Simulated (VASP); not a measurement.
# SiSnSeS2 (I-4m2) in VASP: further runs, part 2 of 2

VASP 6.6.1.

## (4) Single point, PBE

This run uses another cell than the first one, of 22.80 Å³/atom.

INCAR reads:

```
PREC = Accurate ; ENCUT = 500
EDIFF = 1E-6 ; ISMEAR = 0
SIGMA = 0.15 ; LREAL = False
LASPH = True ; NELM = 120
ALGO = Normal ; ISIF = 2
LWAVE = False ; LCHARG = False
GGA = PE ; NBANDS = 26
GGA_COMPAT = False
```

KPOINTS reads:

```
regular mesh
0
Gamma
  4 4 4
```

POSCAR reads:

```
SiSnSeS2
1.0
   -2.4770178715      2.4770178715      4.6446596839
    2.4770178715     -2.4770178715      4.6446596839
    2.4770178715      2.4770178715     -4.6446596839
Si Sn Se S
1 1 1 2
Direct
    0.7500000000      0.2500000000      0.5000000000
    0.0000000000      0.0000000000      0.0000000000
    0.2500000000      0.7500000000      0.5000000000
    0.6943808569      0.6943808569      0.0000000000
    0.3056191431      0.3056191431      0.0000000000
```

Potentials or basis: VASP PAW PBE potentials, release 64 (Si, Sn_d, Se, S).

On the command line:

```bash
> cat potpaw_PBE.64/Si/POTCAR potpaw_PBE.64/Sn_d/POTCAR potpaw_PBE.64/Se/POTCAR potpaw_PBE.64/S/POTCAR > POTCAR
> mpirun -np 1 vasp_std > vasp.out
```

OUTCAR:

```text
PREC = Accurate
   ENCUT = 500
   EDIFF = 1E-6
   ISMEAR = 0
   LREAL = False
   LASPH = True
   NELM = 120
   ISIF = 2
   GGA = PE

 ion  position               nearest neighbor table
   1  0.750  0.250  0.500-   5 2.53   4 2.53   5 2.53   4 2.53   2 3.40   2 3.40   2 3.40   2 3.40

   2  0.000  0.000  0.000-   4 2.84   5 2.84   1 3.40   1 3.40   1 3.40   1 3.40
   3  0.250  0.750  0.500-   5 2.53   4 2.53   5 2.53   4 2.53
   4  0.694  0.694  0.000-   3 2.53   1 2.53   1 2.53   3 2.53   2 2.84
[... 569 lines left out ...]
  -------------------------------------------------------------------------------------
  Total        0.5148899      0.5148899      0.0814850      0.0000000      0.0000000     -0.0000000
  in kB        7.2369037      7.2369037      1.1452921      0.0000000      0.0000000     -0.0000000
  external PRESSURE =       5.2063665 kB  Pullay stress =       0.0000000 kB

 VOLUME and BASIS-vectors are now :
 -----------------------------------------------------------------------------
  energy-cutoff  :      500.00
  volume of cell :      113.99
      direct lattice vectors                 reciprocal lattice vectors
    -2.477017872  2.477017872  4.644659684     0.000000000  0.201855629  0.107650513
     2.477017872 -2.477017872  4.644659684     0.201855629  0.000000000  0.107650513
     2.477017872  2.477017872 -4.644659684     0.201855629  0.201855629  0.000000000

 POSITION                                       TOTAL-FORCE (eV/Angst)
 -----------------------------------------------------------------------------------
      0.00000      2.47702      2.32233        -0.000000     -0.000000      0.000000
      0.00000      0.00000      0.00000        -0.000000     -0.000000      0.000000
      2.47702      0.00000      2.32233        -0.000000     -0.000000     -0.000000
      0.00000      0.00000      6.45033        -0.000000     -0.000000     -0.030055
      0.00000      0.00000      2.83899         0.000000      0.000000      0.030055
 -----------------------------------------------------------------------------------
    total drift:                                0.000000     -0.000000     -0.000000

  FREE ENERGIE OF THE ION-ELECTRON SYSTEM (eV)
  ---------------------------------------------------
  free  energy   TOTEN  =       -19.6996754175 eV

  energy  without entropy=      -19.6781114739  energy(sigma->0) =      -19.68889345
```

Run time: 45 s. Hardware: 1 thread of Intel Xeon 8259CL, shared host; peak memory 0.28 GiB.

What came out:

- Free energy: -19.6997 eV
- Pressure: 0.5 GPa
- Largest force: 0.030 eV/Å
- Band gap on the k mesh: zero (bands 18 and 19 overlap by 2.45 eV)

Forces in eV/Å, atoms in the order of the input:
```
Si   0.000  0.000  0.000
Sn   0.000  0.000  0.000
Se   0.000  0.000  0.000
S    0.000  0.000 -0.030
S    0.000  0.000  0.030
```

Stress tensor (GPa, compression positive):
```
0.72 0.00 0.00
0.00 0.72 0.00
0.00 0.00 0.11
```

Levels at points of the mesh, in eV from the Fermi level:
| k point | band 14 | band 15 | band 16 | band 17 | band 18 | band 19 | band 20 | band 21 | band 22 | band 23 |
| --- | --- | --- | --- | --- | --- | --- | --- | --- | --- | --- |
| (0.00, 0.00, 0.00) | -4.56 | -4.56 | -3.32 | -1.87 | -0.61 | -0.61 | 1.14 | 2.89 | 3.75 | 3.75 |
| (0.50, 0.00, 0.00) | -3.04 | -2.44 | -1.90 | -1.61 | -0.93 | 0.29 | 1.15 | 1.34 | 2.34 | 2.49 |
| (0.50, 0.50, 0.00) | -2.97 | -2.10 | -1.70 | -1.42 | -1.41 | -0.55 | 0.19 | 1.20 | 1.24 | 1.29 |
| (0.50, 0.50, 0.50) | -4.47 | -2.82 | -2.07 | -1.41 | 1.31 | 1.31 | 1.46 | 2.37 | 2.37 | 2.67 |

Caveat: spin-orbit coupling is left out, which moves the levels of the heavy elements.

## (5) Single point, PBE

This run uses another cell than the first one, of 22.95 Å³/atom.

INCAR reads:

```
SYSTEM = SiSnSeS2
ALGO = Normal ; EDIFF = 1E-6
ENCUT = 500 ; GGA = PE
GGA_COMPAT = .False. ; ISIF = 2
ISMEAR = 0 ; LASPH = .True.
LCHARG = .True. ; LELF = .True.
LREAL = .False. ; LVHAR = .True.
LWAVE = .False. ; NBANDS = 26
NELM = 120 ; PREC = Accurate
SIGMA = 0.15
```

KPOINTS reads:

```
k-points
0
Gamma
  4 4 4
  0 0 0
```

POSCAR reads:

```
SiSnSeS2
1.0
   -2.4843497183      2.4843497183      4.6480395934
    2.4843497183     -2.4843497183      4.6480395934
    2.4843497183      2.4843497183     -4.6480395934
Si Sn Se S
1 1 1 2
Direct
    0.2500000000      0.7500000000      0.5000000000
    0.0000000000      0.0000000000      0.0000000000
    0.7500000000      0.2500000000      0.5000000000
    0.6946183455      0.6946183455      0.0000000000
    0.3053816545      0.3053816545      0.0000000000
```

On the command line:

```bash
> cat potpaw_PBE.64/Si/POTCAR potpaw_PBE.64/Sn_d/POTCAR potpaw_PBE.64/Se/POTCAR potpaw_PBE.64/S/POTCAR > POTCAR
> mpirun -np 1 vasp_std > vasp.out
```

Run time: 52 s. Hardware: 1 thread of Intel Xeon 8259CL, shared host; peak memory 0.28 GiB.

It converged, with:

```
Free energy            : -19.7016 eV
Pressure               : 0.1 GPa
Largest force          : 0.031 eV/Å
Band gap on the k mesh : zero (bands 18 and 19 overlap by 2.45 eV)
```

Forces on the atoms (eV/Å):
```
Si   0.000  0.000  0.000
Sn   0.000  0.000  0.000
Se   0.000  0.000  0.000
S    0.000  0.000 -0.031
S    0.000  0.000  0.031
```

Levels at points of the mesh, in eV from the Fermi level:
| k point | band 14 | band 15 | band 16 | band 17 | band 18 | band 19 | band 20 | band 21 | band 22 | band 23 |
| --- | --- | --- | --- | --- | --- | --- | --- | --- | --- | --- |
| (0.00, 0.00, 0.00) | -4.54 | -4.54 | -3.30 | -1.86 | -0.59 | -0.59 | 1.13 | 2.91 | 3.71 | 3.71 |
| (0.50, 0.00, 0.00) | -3.02 | -2.43 | -1.90 | -1.61 | -0.93 | 0.30 | 1.14 | 1.34 | 2.31 | 2.49 |
| (0.50, 0.50, 0.00) | -2.94 | -2.10 | -1.72 | -1.43 | -1.42 | -0.55 | 0.20 | 1.16 | 1.22 | 1.27 |
| (0.50, 0.50, 0.50) | -4.44 | -2.83 | -2.06 | -1.40 | 1.30 | 1.30 | 1.44 | 2.37 | 2.37 | 2.69 |

Caveat: spin-orbit coupling is left out, which moves the levels of the heavy elements.

## (6) Single point, PBE

This run uses another cell than the first one, of 23.17 Å³/atom.

INCAR reads:

```
SYSTEM = SiSnSeS2
PREC = Accurate ; ENCUT = 500
EDIFF = 1E-6 ; ISMEAR = 0
SIGMA = 0.15 ; LREAL = .FALSE.
LASPH = .TRUE. ; NELM = 120
ALGO = Normal ; ISIF = 2
LWAVE = .FALSE. ; LCHARG = .FALSE.
GGA = PE ; NBANDS = 26
GGA_COMPAT = .FALSE.
```

KPOINTS reads:

```
regular mesh
0
G
  4 4 4
  0 0 0
```

POSCAR reads:

```
SiSnSeS2
1.0
   -2.6045231029      2.6045231029      4.2701269353
    2.6045231029     -2.6045231029      4.2701269353
    2.6045231029      2.6045231029     -4.2701269353
Si Sn Se S
1 1 1 2
Direct
    0.0000000000      0.0000000000      0.0000000000
    0.2500000000      0.7500000000      0.5000000000
    0.7500000000      0.2500000000      0.5000000000
    0.6915905244      0.6915905244      0.0000000000
    0.3084094756      0.3084094756      0.0000000000
```

Potentials or basis: VASP PAW PBE potentials, release 64 (Si, Sn_d, Se, S).

On the command line:

```bash
> cat potpaw_PBE.64/Si/POTCAR potpaw_PBE.64/Sn_d/POTCAR potpaw_PBE.64/Se/POTCAR potpaw_PBE.64/S/POTCAR > POTCAR
> mpirun -np 1 vasp_std > vasp.out
```

Run time: 46 s. Hardware: 1 thread of Intel Xeon 8259CL, shared host; peak memory 0.28 GiB.

Results (log left out):

```
Free energy            : -18.9829 eV
Pressure               : 0.1 GPa
Largest force          : 0.016 eV/Å
Band gap on the k mesh : zero (bands 18 and 19 overlap by 1.61 eV)
```

Forces in eV/Å, atoms in the order of the input:
```
Si   0.000  0.000  0.000
Sn   0.000  0.000  0.000
Se   0.000  0.000  0.000
S    0.000  0.000  0.016
S    0.000  0.000 -0.016
```

Stress tensor (GPa, compression positive):
```
0.17 0.00 0.00
0.00 0.17 0.00
0.00 0.00 0.05
```

Levels at points of the mesh, in eV from the Fermi level:
| k point | band 15 | band 16 | band 17 | band 18 | band 19 | band 20 | band 21 | band 22 |
| --- | --- | --- | --- | --- | --- | --- | --- | --- |
| (0.00, 0.00, 0.00) | -4.31 | -2.99 | -1.85 | -0.71 | -0.71 | 1.94 | 3.00 | 3.00 |
| (0.50, 0.00, 0.00) | -2.11 | -1.93 | -0.91 | -0.75 | 0.09 | 0.89 | 2.12 | 2.38 |
| (0.50, 0.50, 0.00) | -2.21 | -1.95 | -1.60 | -1.58 | -0.15 | 0.40 | 1.56 | 1.82 |
| (0.50, 0.50, 0.50) | -2.85 | -1.83 | -1.26 | 0.85 | 0.85 | 1.98 | 2.40 | 2.40 |

Caveat: spin-orbit coupling is left out, which moves the levels of the heavy elements.

## (7) Summary

| cell | gap on the mesh (eV) | pressure (GPa) | largest force (eV/Å) |
| --- | --- | --- | --- |
| a = 6.065 Å, angles 134.6, 134.6, 66.1°, 5 atoms, atomic positions A | none | 0.1 | 0.02 |
| a = 6.026 Å, angles 134.0, 134.0, 67.0°, 5 atoms, atomic positions B | none | -0.2 | 0.05 |
| a = 5.818 Å, angles 129.6, 129.6, 74.0°, 5 atoms, atomic positions C | none | 0.5 | 0.03 |
| a = 5.827 Å, angles 129.5, 129.5, 74.2°, 5 atoms, atomic positions D | none | 0.1 | 0.03 |
| a = 5.639 Å, angles 125.0, 125.0, 81.6°, 5 atoms, atomic positions E | none | 0.1 | 0.02 |

Alike in all rows: task single point; level PBE; potentials or basis VASP PAW PBE potentials, release 64 (Si, Sn_d, Se, S); no spin polarisation; k mesh 4 × 4 × 4; cutoff (eV) 500; smearing gaussian 0.15 eV.

Caveats: some runs use coarse meshes; spin-orbit coupling is left out, which moves the levels of the heavy elements.

Total energies depend on the potentials used, so only differences within one code and one set of settings carry meaning.
